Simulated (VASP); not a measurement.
# Na3H8 (Fm-3m) in VASP: single point with PBE

Aim: the single point of Na3H8 with PBE.

Program: VASP 6.6.1. These are calculated values, not measurements. Logs are shortened: lines on timing, memory, paths and dates and some standing lists are left out, and cuts for length are marked.

## 1. The cell of the first run

Symmetry: Fm-3m, No. 225, cubic system. Conventional cell: a = 7.495 Å, b = 7.495 Å, c = 7.495 Å, α = 90.00°, β = 90.00°, γ = 90.00°. Within 2.3 Å of Na (site symmetry -43m) lie 4 H at 1.71 Å. Within 4.1 Å of Na (site symmetry m-3m) lie 24 H at 3.12 Å and 8 Na at 3.25 Å. H (site symmetry 3m) has 1 Na at 1.71 Å and 3 H at 1.77 Å within 2.3 Å.

The cell was generated, and may not be a known phase.

## 2. Single point, PBE

INCAR reads:

```
SYSTEM = Na3H8
  PREC = Accurate
  ENCUT = 500
  EDIFF = 1E-6
  ISMEAR = 0
  SIGMA = 0.1
  LREAL = .FALSE.
  LASPH = .TRUE.
  NELM = 120
  ALGO = Normal
  ISIF = 2
  LWAVE = .FALSE.
  LCHARG = .FALSE.
  GGA = PE
  NBANDS = 26
  GGA_COMPAT = .FALSE.
```

KPOINTS reads:

```
Automatic mesh
0
G
  4 4 4
  0 0 0
```

POSCAR reads:

```
Na3H8
1.0
    0.0000000000      3.7473551000      3.7473551000
    3.7473551000      0.0000000000      3.7473551000
    3.7473551000      3.7473551000      0.0000000000
Na H
3 8
Direct
    0.2500000000      0.2500000000      0.2500000000
    0.7500000000      0.7500000000      0.7500000000
    0.0000000000      0.0000000000      0.0000000000
    0.3818439200      0.3818439200      0.3818439200
    0.3818439200      0.3818439200      0.8544682400
    0.3818439200      0.8544682400      0.3818439200
    0.8544682400      0.3818439200      0.3818439200
    0.6181560800      0.6181560800      0.1455317600
    0.6181560800      0.6181560800      0.6181560800
    0.6181560800      0.1455317600      0.6181560800
    0.1455317600      0.6181560800      0.6181560800
```

Potentials or basis: VASP PAW PBE potentials, release 64 (Na_pv, H).

Started as:

```sh
> cat potpaw_PBE.64/Na_pv/POTCAR potpaw_PBE.64/H/POTCAR > POTCAR
> mpirun -np 1 vasp_std > vasp.out
```

OUTCAR:

```text
SYSTEM = Na3H8
   PREC = Accurate
   ENCUT = 500
   EDIFF = 1E-6
   ISMEAR = 0
   LREAL = .FALSE.
   LASPH = .TRUE.
   NELM = 120
   ISIF = 2
   GGA = PE

 ion  position               nearest neighbor table
   1  0.250  0.250  0.250-   5 1.71   6 1.71   7 1.71   4 1.71
   2  0.750  0.750  0.750-   8 1.71  10 1.71  11 1.71   9 1.71
   3  0.000  0.000  0.000-
   4  0.382  0.382  0.382-   1 1.71
   5  0.382  0.382  0.854-   1 1.71
   6  0.382  0.854  0.382-   1 1.71
   7  0.854  0.382  0.382-   1 1.71
   8  0.618  0.618  0.146-   2 1.71
   9  0.618  0.618  0.618-   2 1.71
  10  0.618  0.146  0.618-   2 1.71
  11  0.146  0.618  0.618-   2 1.71

  LATTYP: Found a face centered cubic cell.
 ALAT       =     7.4947102000

  Lattice vectors:

 A1 = (   0.0000000000,   3.7473551000,   3.7473551000)
 A2 = (   3.7473551000,   0.0000000000,   3.7473551000)
 A3 = (   3.7473551000,   3.7473551000,   0.0000000000)

Analysis of symmetry for initial positions (statically):
=====================================================================
 Subroutine PRICEL returns:
 Original cell was already a primitive cell.

 Routine SETGRP: Setting up the symmetry group for a
 face centered cubic supercell.

 Subroutine GETGRP returns: Found 48 space group operations
 (whereof 48 operations were pure point group operations)
 out of a pool of 48 trial point group operations.

The static configuration has the point symmetry O_h .

Analysis of symmetry for dynamics (positions and initial velocities):
=====================================================================
 Subroutine PRICEL returns:
 Original cell was already a primitive cell.

 Routine SETGRP: Setting up the symmetry group for a
 face centered cubic supercell.

 Subroutine GETGRP returns: Found 48 space group operations
 (whereof 48 operations were pure point group operations)
 out of a pool of 48 trial point group operations.

The dynamic configuration has the point symmetry O_h .

 Subroutine INISYM returns: Found 48 space group operations
 (whereof 48 operations are pure point group operations),
 and found     1 'primitive' translations

----------------------------------------------------------------------------------------

                                     Primitive cell

  volume of cell :     105.2457

  direct lattice vectors                    reciprocal lattice vectors
     0.000000000  3.747355100  3.747355100    -0.133427441  0.133427441  0.133427441
     3.747355100  0.000000000  3.747355100     0.133427441 -0.133427441  0.133427441
     3.747355100  3.747355100  0.000000000     0.133427441  0.133427441 -0.133427441

  length of vectors
     5.299560405  5.299560405  5.299560405     0.231103106  0.231103106  0.231103106

  position of ions in fractional coordinates (direct lattice)
     0.250000000  0.250000000  0.250000000
     0.750000000  0.750000000  0.750000000
     0.000000000  0.000000000  0.000000000
     0.381843920  0.381843920  0.381843920
     0.381843920  0.381843920  0.854468240
     0.381843920  0.854468240  0.381843920
     0.854468240  0.381843920  0.381843920
     0.618156080  0.618156080  0.145531760
     0.618156080  0.618156080  0.618156080
     0.618156080  0.145531760  0.618156080
     0.145531760  0.618156080  0.618156080

  ion indices of the primitive-cell ions
   primitive index   ion index
                 1           1
                 2           2
                 3           3
                 4           4
                 5           5
                 6           6
                 7           7
                 8           8
                 9           9
                10          10
                11          11

----------------------------------------------------------------------------------------

 KPOINTS: Automatic mesh

Automatic generation of k-mesh.
 Grid dimensions read from file:
 generate k-points for:    4    4    4

 Generating k-lattice:

  Cartesian coordinates                     Fractional coordinates (reciprocal lattice)
    -0.033356860  0.033356860  0.033356860     0.250000000  0.000000000  0.000000000
     0.033356860 -0.033356860  0.033356860     0.000000000  0.250000000  0.000000000
     0.033356860  0.033356860 -0.033356860     0.000000000  0.000000000  0.250000000

  Length of vectors
     0.057775777  0.057775777  0.057775777

  Shift w.r.t. Gamma in fractional coordinates (k-lattice)
     0.000000000  0.000000000  0.000000000

 Subroutine IBZKPT returns following result:
 ===========================================

 Found      8 irreducible k-points:

 Following reciprocal coordinates:
            Coordinates               Weight
  0.000000  0.000000  0.000000      1.000000
  0.250000  0.000000  0.000000      8.000000
  0.500000  0.000000  0.000000      4.000000
  0.250000  0.250000  0.000000      6.000000
  0.500000  0.250000  0.000000     24.000000
 -0.250000  0.250000  0.000000     12.000000
  0.500000  0.500000  0.000000      3.000000
 -0.250000  0.500000  0.250000      6.000000
   k-points           NKPTS =      8   k-points in BZ     NKDIM =      8   number of bands    NBANDS=     26
   number of dos      NEDOS =    301   number of ions     NIONS =     11
   total plane-waves  NPLWV =  64000
   dimension x,y,z NGX =    40 NGY =   40 NGZ =   40
   dimension x,y,z NGXF=    80 NGYF=   80 NGZF=   80
   ions per type =               3   8
   NGX,Y,Z   is equivalent  to a cutoff of  12.55, 12.55, 12.55 a.u.
   NGXF,Y,Z  is equivalent  to a cutoff of  25.10, 25.10, 25.10 a.u.
 SYSTEM =  Na3H8
   PREC   = accura    normal or accurate (medium, high low for compatibility)
   ISTART =      0    job   : 0-new  1-cont  2-samecut
   ICHARG =      2    charge: 1-file 2-atom 10-const
   ISPIN  =      1    spin polarized calculation?
   LNONCOLLINEAR =      F non collinear calculations
   LSORBIT =      F    spin-orbit coupling
   LASPH  =      T    aspherical Exc in radial PAW
   ENCUT  =  500.0 eV  36.75 Ry    6.06 a.u.   9.66  9.66  9.66*2*pi/ulx,y,z
   NELM   =    120;   NELMIN=  2; NELMDL= -5     # of ELM steps
   EDIFF  = 0.1E-05   stopping-criterion for ELM
   LREAL  =      F    real-space projection
   EDIFFG = 0.1E-04   stopping-criterion for IOM
   NSW    =      0    number of steps for IOM
   IBRION =     -1    ionic relax: 0-MD 1-quasi-New 2-CG
   NFREE  =      0    steps in history (QN), initial steepest desc. (CG)
   ISIF   =      2    stress and relaxation
   ISYM   =      2    0-nonsym 1-usesym 2-fastsym
   POTIM  = 0.5000    time-step for ionic-motion
   TEBEG  =    0.0;   TEEND  =   0.0 temperature during run
   PSTRESS=    0.0 pullay stress
   NELECT =      29.0000    total number of electrons
   NUPDOWN=      -1.0000    fix difference up-down
   EMIN   =  10.00;   EMAX   =-10.00  energy-range for DOS
   EFERMI =   0.00;   METHOD = LEGACY
   ISMEAR =     0;   SIGMA  =   0.10  broadening in eV -4-tet -1-fermi 0-gaus
   EFERMI_NEDOS =   21; number of points for ismear=-14 and -15
   IALGO  =     38    algorithm
   IMIX   =      4    mixing-type and parameters
     AMIX     =   0.40;   BMIX     =  1.00
     AMIX_MAG =   1.60;   BMIX_MAG =  1.00
  volume/ion in A,a.u.               =       9.57        64.57
  Fermi-wavevector in a.u.,A,eV,Ry     =   1.065302  2.013128 15.440815  1.134868
  Thomas-Fermi vector in A             =   2.200849
   LORBIT       =      0    0 simple, 1 ext, 2 COOP (PROOUT), +10 PAW based schemes
   GGA     = PE    functional components
   LHFCALC =     F    Hartree Fock is set to
   AEXX    =    0.0000 exact exchange contribution
   IVDW    =     0    specifies the selected vdW correction
   LEPSILON=     F    determine dielectric tensor
   LRPA    =     F    only Hartree local field effects (RPA)
 non-spin polarized calculation
 Gauss-broadening in eV      SIGMA  =   0.10
  energy-cutoff  :      500.00
  volume of cell :      105.25
 maximum number of plane-waves:      2698
 NGX is ok and might be reduce to    40

 number of electron      29.0000010 magnetization

 Free energy of the ion-electron system (eV)
  ---------------------------------------------------
  ext. energy  EPLUGINS =         0.00000000
  ---------------------------------------------------
  free energy    TOTEN  =       -19.27310709 eV

  energy without entropy =      -19.26022416  energy(sigma->0) =      -19.26666562

 E-fermi :   0.5511     XC(G=0):  -8.1709

 val. band max:        0.4995346761   @ k =   0.2500   0.0000   0.0000
 cond. band min:       0.7342519851   @ k =   0.5000   0.0000   0.0000
 fundamental gap:      0.2347173090
 Fermi energy:         0.5511006005

 k-point     1 :       0.0000    0.0000    0.0000
  band No.  band energies     occupation
      1     -24.9932      2.00000
      2     -24.9932      2.00000
      3     -24.9932      2.00000
      4     -22.8904      2.00000
      5     -22.8904      2.00000
      6     -22.8904      2.00000
[... 18 lines left out ...]
     25       9.8809      0.00000
     26       9.8809      0.00000

 k-point     2 :       0.2500    0.0000    0.0000
  band No.  band energies     occupation
      1     -24.9935      2.00000
      2     -24.9933      2.00000
      3     -24.9933      2.00000
      4     -22.8881      2.00000
      5     -22.8877      2.00000
      6     -22.8877      2.00000
[... 18 lines left out ...]
     25       8.9703      0.00000
[... 144 lines left out ...]
     25      10.3890      0.00000
     26      10.3890      0.00000

 k-point     8 :      -0.2500    0.5000    0.2500
  band No.  band energies     occupation
      1     -24.9938      2.00000
      2     -24.9936      2.00000
      3     -24.9936      2.00000
      4     -22.8975      2.00000
      5     -22.8962      2.00000
      6     -22.8810      2.00000
[... 18 lines left out ...]
     25      10.5644      0.00000
     26      10.6096      0.00000

------------------------ aborting loop because EDIFF is reached ----------------------------------------

  FORCE on cell =-STRESS in cart. coord.  units (eV):
  Direction    XX          YY          ZZ          XY          YZ          ZX
  --------------------------------------------------------------------------------------
  -------------------------------------------------------------------------------------
  Total        5.6400089      5.6400089      5.6400089     -0.0000000      0.0000000      0.0000000
  in kB       85.8590011     85.8590011     85.8590011     -0.0000000      0.0000000      0.0000000
  external PRESSURE =      85.8590011 kB  Pullay stress =       0.0000000 kB

 VOLUME and BASIS-vectors are now :
 -----------------------------------------------------------------------------
  energy-cutoff  :      500.00
  volume of cell :      105.25
      direct lattice vectors                 reciprocal lattice vectors
     0.000000000  3.747355100  3.747355100    -0.133427441  0.133427441  0.133427441
     3.747355100  0.000000000  3.747355100     0.133427441 -0.133427441  0.133427441
     3.747355100  3.747355100  0.000000000     0.133427441  0.133427441 -0.133427441

 POSITION                                       TOTAL-FORCE (eV/Angst)
 -----------------------------------------------------------------------------------
      1.87368      1.87368      1.87368         0.000000     -0.000000     -0.000000
      5.62103      5.62103      5.62103         0.000000     -0.000000     -0.000000
      0.00000      0.00000      0.00000         0.000000     -0.000000     -0.000000
      2.86181      2.86181      2.86181         1.375654      1.375654      1.375654
      4.63290      4.63290      2.86181        -1.375654     -1.375654      1.375654
      4.63290      2.86181      4.63290        -1.375654      1.375654     -1.375654
      2.86181      4.63290      4.63290         1.375654     -1.375654     -1.375654
      2.86181      2.86181      4.63290         1.375654      1.375654     -1.375654
      4.63290      4.63290      4.63290        -1.375654     -1.375654     -1.375654
      2.86181      4.63290      2.86181         1.375654     -1.375654      1.375654
      4.63290      2.86181      2.86181        -1.375654      1.375654      1.375654
 -----------------------------------------------------------------------------------
    total drift:                               -0.000000     -0.000000      0.000000

  FREE ENERGIE OF THE ION-ELECTRON SYSTEM (eV)
  ---------------------------------------------------
  free  energy   TOTEN  =       -19.2731070893 eV

  energy  without entropy=      -19.2602241592  energy(sigma->0) =      -19.26666562
```

Wall time 25 s (1 thread of Intel Xeon 8481C, shared host); peak memory 0.23 GiB.

Results:

| Item | Value |
| --- | --- |
| Free energy | -19.2731 eV |
| Pressure | 8.6 GPa |
| Largest force | 2.383 eV/Å |
| Band gap on the k mesh | zero (an odd number of electrons rules out a gap without spin polarisation) |

Forces in eV/Å, atoms in the order of the input:
```
Na   0.000  0.000  0.000
Na   0.000  0.000  0.000
Na   0.000  0.000  0.000
H    1.376  1.376  1.376
H   -1.376 -1.376  1.376
H   -1.376  1.376 -1.376
H    1.376 -1.376 -1.376
H    1.376  1.376 -1.376
H   -1.376 -1.376 -1.376
H    1.376 -1.376  1.376
H   -1.376  1.376  1.376
```

Levels at points of the mesh, in eV from the Fermi level:
| k point | band 11 | band 12 | band 13 | band 14 | band 15 | band 16 | band 17 | band 18 |
| --- | --- | --- | --- | --- | --- | --- | --- | --- |
| (0.00, 0.00, 0.00) | -2.47 | -2.47 | -2.47 | -0.36 | -0.36 | -0.36 | 1.72 | 2.73 |
| (0.50, 0.00, 0.00) | -4.73 | -2.80 | -2.80 | -0.85 | 0.18 | 0.18 | 2.92 | 3.62 |
| (0.50, 0.50, 0.00) | -4.75 | -3.21 | -3.21 | -1.74 | 0.97 | 1.05 | 1.05 | 4.09 |

Caveat: the k points lie up to 0.36 Å⁻¹ apart, too coarse for converged energies and pressures of a metal; an odd number of electrons without spin polarisation forces a metal; a magnetic or distorted state may lie lower.

The gap in the log of VASP goes by the Fermi energy; the results here count the filled bands.